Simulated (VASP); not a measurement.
# Tm2N (Fd-3m) in VASP: single point with PBE

Aim: the single point of Tm2N with PBE.

Everything below comes from runs of VASP 6.6.1. Logs are shortened: lines on timing, memory, paths and dates and some standing lists are left out, and cuts for length are marked.

## 1. The cell of the first run

Symmetry: Fd-3m, No. 227, cubic system. The conventional cell has a = 8.153 Å, b = 8.153 Å, c = 8.153 Å, α = 90.00°, β = 90.00°, γ = 90.00°. Tm (site symmetry -3m) has 2 N at 1.77 Å within 2.3 Å. N (site symmetry -43m) has 4 Tm at 1.77 Å within 2.3 Å.

The cell was generated, and may not be a known phase.

## 2. Single point, PBE

Contents of INCAR:

```
SYSTEM = Tm2N
ALGO = All
EDIFF = 1E-6
ENCUT = 800
GGA = PE
GGA_COMPAT = .FALSE.
ISEARCH = 1
ISIF = 2
ISMEAR = 0
KPAR = 4
LASPH = .TRUE.
LCHARG = .FALSE.
LMAXMIX = 6
LREAL = .FALSE.
LWAVE = .FALSE.
NBANDS = 60
NELM = 300
PREC = Accurate
SIGMA = 0.1
```

Contents of KPOINTS:

```
k-points
0
G
  4 4 4
  0 0 0
```

Contents of POSCAR:

```
Tm2N
1.0
    0.0000000000      4.0762760800      4.0762760800
    4.0762760800      0.0000000000      4.0762760800
    4.0762760800      4.0762760800      0.0000000000
Tm N
4 2
Direct
    0.6250000000      0.6250000000      0.6250000000
    0.6250000000      0.6250000000      0.1250000000
    0.6250000000      0.1250000000      0.6250000000
    0.1250000000      0.6250000000      0.6250000000
    0.7500000000      0.7500000000      0.7500000000
    0.5000000000      0.5000000000      0.5000000000
```

Potentials or basis: VASP PAW PBE potentials, release 64 (Tm, N).

Run with:

```bash
$ cat potpaw_PBE.64/Tm/POTCAR potpaw_PBE.64/N/POTCAR > POTCAR
$ mpirun -np 4 vasp_std > vasp.out
```

OUTCAR:

```text
SYSTEM = Tm2N
   EDIFF = 1E-6
   ENCUT = 800
   GGA = PE
   ISIF = 2
   ISMEAR = 0
   LASPH = .TRUE.
   LREAL = .FALSE.
   NELM = 300
   PREC = Accurate

 ion  position               nearest neighbor table
   1  0.625  0.625  0.625-   5 1.77   6 1.77   4 2.88   2 2.88   3 2.88   2 2.88   3 2.88   4 2.88

   2  0.625  0.625  0.125-   5 1.77   6 1.77   1 2.88   1 2.88   3 2.88   4 2.88   3 2.88   4 2.88

   3  0.625  0.125  0.625-   5 1.77   6 1.77   1 2.88   2 2.88   1 2.88   2 2.88   4 2.88   4 2.88

   4  0.125  0.625  0.625-   5 1.77   6 1.77   1 2.88   2 2.88   3 2.88   1 2.88   2 2.88   3 2.88

   5  0.750  0.750  0.750-   1 1.77   2 1.77   3 1.77   4 1.77
   6  0.500  0.500  0.500-   1 1.77   2 1.77   3 1.77   4 1.77

  LATTYP: Found a face centered cubic cell.
 ALAT       =     8.1525521600

  Lattice vectors:

 A1 = (   0.0000000000,   4.0762760800,   4.0762760800)
 A2 = (   4.0762760800,   0.0000000000,   4.0762760800)
 A3 = (   4.0762760800,   4.0762760800,   0.0000000000)

Analysis of symmetry for initial positions (statically):
=====================================================================
 Subroutine PRICEL returns:
 Original cell was already a primitive cell.

 Routine SETGRP: Setting up the symmetry group for a
 face centered cubic supercell.

 Subroutine GETGRP returns: Found 48 space group operations
 (whereof 24 operations were pure point group operations)
 out of a pool of 48 trial point group operations.

The static configuration has the point symmetry T_d .
 The point group associated with its full space group is O_h .

Analysis of symmetry for dynamics (positions and initial velocities):
=====================================================================
 Subroutine PRICEL returns:
 Original cell was already a primitive cell.

 Routine SETGRP: Setting up the symmetry group for a
 face centered cubic supercell.

 Subroutine GETGRP returns: Found 48 space group operations
 (whereof 24 operations were pure point group operations)
 out of a pool of 48 trial point group operations.

The dynamic configuration has the point symmetry T_d .
 The point group associated with its full space group is O_h .

 Subroutine INISYM returns: Found 48 space group operations
 (whereof 24 operations are pure point group operations),
 and found     1 'primitive' translations

----------------------------------------------------------------------------------------

                                     Primitive cell

  volume of cell :     135.4630

  direct lattice vectors                    reciprocal lattice vectors
     0.000000000  4.076276080  4.076276080    -0.122660975  0.122660975  0.122660975
     4.076276080  0.000000000  4.076276080     0.122660975 -0.122660975  0.122660975
     4.076276080  4.076276080  0.000000000     0.122660975  0.122660975 -0.122660975

  length of vectors
     5.764724916  5.764724916  5.764724916     0.212455042  0.212455042  0.212455042

  position of ions in fractional coordinates (direct lattice)
     0.625000000  0.625000000  0.625000000
     0.625000000  0.625000000  0.125000000
     0.625000000  0.125000000  0.625000000
     0.125000000  0.625000000  0.625000000
     0.750000000  0.750000000  0.750000000
     0.500000000  0.500000000  0.500000000

  ion indices of the primitive-cell ions
   primitive index   ion index
                 1           1
                 2           2
                 3           3
                 4           4
                 5           5
                 6           6

----------------------------------------------------------------------------------------

 KPOINTS: k-points

Automatic generation of k-mesh.
 Grid dimensions read from file:
 generate k-points for:    4    4    4

 Generating k-lattice:

  Cartesian coordinates                     Fractional coordinates (reciprocal lattice)
    -0.030665244  0.030665244  0.030665244     0.250000000  0.000000000  0.000000000
     0.030665244 -0.030665244  0.030665244     0.000000000  0.250000000  0.000000000
     0.030665244  0.030665244 -0.030665244     0.000000000  0.000000000  0.250000000

  Length of vectors
     0.053113760  0.053113760  0.053113760

  Shift w.r.t. Gamma in fractional coordinates (k-lattice)
     0.000000000  0.000000000  0.000000000

 Subroutine IBZKPT returns following result:
 ===========================================

 Found      8 irreducible k-points:

 Following reciprocal coordinates:
            Coordinates               Weight
  0.000000  0.000000  0.000000      1.000000
  0.250000  0.000000  0.000000      8.000000
  0.500000  0.000000  0.000000      4.000000
  0.250000  0.250000  0.000000      6.000000
  0.500000  0.250000  0.000000     24.000000
 -0.250000  0.250000  0.000000     12.000000
  0.500000  0.500000  0.000000      3.000000
 -0.250000  0.500000  0.250000      6.000000
   k-points           NKPTS =      8   k-points in BZ     NKDIM =      8   number of bands    NBANDS=     60
   number of dos      NEDOS =    301   number of ions     NIONS =      6
   total plane-waves  NPLWV = 157464
   dimension x,y,z NGX =    54 NGY =   54 NGZ =   54
   dimension x,y,z NGXF=   108 NGYF=  108 NGZF=  108
   ions per type =               4   2
   NGX,Y,Z   is equivalent  to a cutoff of  15.57, 15.57, 15.57 a.u.
   NGXF,Y,Z  is equivalent  to a cutoff of  31.15, 31.15, 31.15 a.u.
 SYSTEM =  Tm2N
   PREC   = accura    normal or accurate (medium, high low for compatibility)
   ISTART =      0    job   : 0-new  1-cont  2-samecut
   ICHARG =      2    charge: 1-file 2-atom 10-const
   ISPIN  =      1    spin polarized calculation?
   LNONCOLLINEAR =      F non collinear calculations
   LSORBIT =      F    spin-orbit coupling
   LASPH  =      T    aspherical Exc in radial PAW
   ENCUT  =  800.0 eV  58.80 Ry    7.67 a.u.  13.29 13.29 13.29*2*pi/ulx,y,z
   NELM   =    300;   NELMIN=  2; NELMDL= -5     # of ELM steps
   EDIFF  = 0.1E-05   stopping-criterion for ELM
   LREAL  =      F    real-space projection
   EDIFFG = 0.1E-04   stopping-criterion for IOM
   NSW    =      0    number of steps for IOM
   IBRION =     -1    ionic relax: 0-MD 1-quasi-New 2-CG
   NFREE  =      0    steps in history (QN), initial steepest desc. (CG)
   ISIF   =      2    stress and relaxation
   ISYM   =      2    0-nonsym 1-usesym 2-fastsym
   POTIM  = 0.5000    time-step for ionic-motion
   TEBEG  =    0.0;   TEEND  =   0.0 temperature during run
   PSTRESS=    0.0 pullay stress
   NELECT =     102.0000    total number of electrons
   NUPDOWN=      -1.0000    fix difference up-down
   EMIN   =  10.00;   EMAX   =-10.00  energy-range for DOS
   EFERMI =   0.00;   METHOD = LEGACY
   ISMEAR =     0;   SIGMA  =   0.10  broadening in eV -4-tet -1-fermi 0-gaus
   EFERMI_NEDOS =   21; number of points for ismear=-14 and -15
   IALGO  =     58    algorithm
   IMIX   =      4    mixing-type and parameters
     AMIX     =   0.40;   BMIX     =  1.00
     AMIX_MAG =   1.60;   BMIX_MAG =  1.00
  volume/ion in A,a.u.               =      22.58       152.36
  Fermi-wavevector in a.u.,A,eV,Ry     =   1.489366  2.814493 30.180575  2.218210
  Thomas-Fermi vector in A             =   2.602283
   LORBIT       =      0    0 simple, 1 ext, 2 COOP (PROOUT), +10 PAW based schemes
   GGA     = PE    functional components
   LHFCALC =     F    Hartree Fock is set to
   AEXX    =    0.0000 exact exchange contribution
   IVDW    =     0    specifies the selected vdW correction
   LEPSILON=     F    determine dielectric tensor
   LRPA    =     F    only Hartree local field effects (RPA)
 non-spin polarized calculation
 Gauss-broadening in eV      SIGMA  =   0.10
  energy-cutoff  :      800.00
  volume of cell :      135.46
 maximum number of plane-waves:      6982
 NGX is ok and might be reduce to    54
   NGX = 27   NGY = 27   NGZ = 27

 number of electron     102.0000014 magnetization

 Free energy of the ion-electron system (eV)
  ---------------------------------------------------
  ext. energy  EPLUGINS =         0.00000000
  ---------------------------------------------------
  free energy    TOTEN  =       -13.62577314 eV

  energy without entropy =      -13.46902569  energy(sigma->0) =      -13.54739941

 E-fermi :   2.0470     XC(G=0):  -9.7271

 val. band max:        2.0184172108   @ k =  -0.2500   0.5000   0.2500
 cond. band min:       2.0784190232   @ k =   0.5000   0.2500   0.0000
 fundamental gap:      0.0600018124
 Fermi energy:         2.0469606594

 k-point     1 :       0.0000    0.0000    0.0000
  band No.  band energies     occupation
      1     -48.1702      2.00000
      2     -47.7348      2.00000
      3     -47.7348      2.00000
      4     -47.7348      2.00000
      5     -27.0824      2.00000
      6     -23.1601      2.00000
[... 52 lines left out ...]
     59       4.2690      0.00000
     60       4.2691      0.00000

 k-point     2 :       0.2500    0.0000    0.0000
  band No.  band energies     occupation
      1     -48.1266      2.00000
      2     -47.7827      2.00000
      3     -47.7350      2.00000
      4     -47.7350      2.00000
      5     -26.7616      2.00000
      6     -23.6050      2.00000
[... 52 lines left out ...]
     59       4.0820      0.00000
     60       4.2444      0.00000

 k-point     3 :       0.5000    0.0000    0.0000
  band No.  band energies     occupation
      1     -48.0653      2.00000
      2     -47.8483      2.00000
      3     -47.7351      2.00000
      4     -47.7351      2.00000
      5     -26.3012      2.00000
      6     -24.2397      2.00000
[... 304 lines left out ...]
     59       4.7500      0.00000
     60       4.8129      0.00000

 k-point     8 :      -0.2500    0.5000    0.2500
  band No.  band energies     occupation
      1     -47.9581      2.00000
      2     -47.9581      2.00000
      3     -47.7354      2.00000
      4     -47.7354      2.00000
      5     -25.3877      2.00000
      6     -25.3877      2.00000
[... 52 lines left out ...]
     59       4.5585      0.00000
     60       4.6614      0.00000

------------------------ aborting loop because EDIFF is reached ----------------------------------------

  FORCE on cell =-STRESS in cart. coord.  units (eV):
  Direction    XX          YY          ZZ          XY          YZ          ZX
  --------------------------------------------------------------------------------------
  -------------------------------------------------------------------------------------
  Total       63.5735481     63.5735481     63.5735481      0.0000000      0.0000000      0.0000000
  in kB      751.9107011    751.9107011    751.9107011      0.0000000      0.0000000      0.0000000
  external PRESSURE =     751.9107011 kB  Pullay stress =       0.0000000 kB

 VOLUME and BASIS-vectors are now :
 -----------------------------------------------------------------------------
  energy-cutoff  :      800.00
  volume of cell :      135.46
      direct lattice vectors                 reciprocal lattice vectors
     0.000000000  4.076276080  4.076276080    -0.122660975  0.122660975  0.122660975
     4.076276080  0.000000000  4.076276080     0.122660975 -0.122660975  0.122660975
     4.076276080  4.076276080  0.000000000     0.122660975  0.122660975 -0.122660975

 POSITION                                       TOTAL-FORCE (eV/Angst)
 -----------------------------------------------------------------------------------
      5.09535      5.09535      5.09535         0.000000      0.000000      0.000000
      3.05721      3.05721      5.09535         0.000000      0.000000      0.000000
      3.05721      5.09535      3.05721         0.000000      0.000000      0.000000
      5.09535      3.05721      3.05721         0.000000      0.000000      0.000000
      6.11441      6.11441      6.11441        -0.000000     -0.000000     -0.000000
      4.07628      4.07628      4.07628         0.000000      0.000000      0.000000
 -----------------------------------------------------------------------------------
    total drift:                               -0.000000     -0.000000      0.000000

  FREE ENERGIE OF THE ION-ELECTRON SYSTEM (eV)
  ---------------------------------------------------
  free  energy   TOTEN  =       -13.6257731407 eV

  energy  without entropy=      -13.4690533398  energy(sigma->0) =      -13.54741324
```

It took 9.7 min on 4 MPI ranks of Intel Xeon Platinum 8375C at 2.90GHz (Ice Lake), shared host; peak memory 0.55 GiB.

Results:

| Item | Value |
| --- | --- |
| Free energy | -13.6258 eV |
| Pressure | 75.2 GPa |
| Band gap on the k mesh | zero (bands 51 and 52 overlap by 0.25 eV) |

Caveat: the cell stands under pressure; spin-orbit coupling is left out, which moves the levels of the heavy elements; the run has no spin polarisation; semilocal functionals describe open f shells poorly, which spoils levels, moments and volumes.

The gap in the log of VASP goes by the Fermi energy; the results here count the filled bands.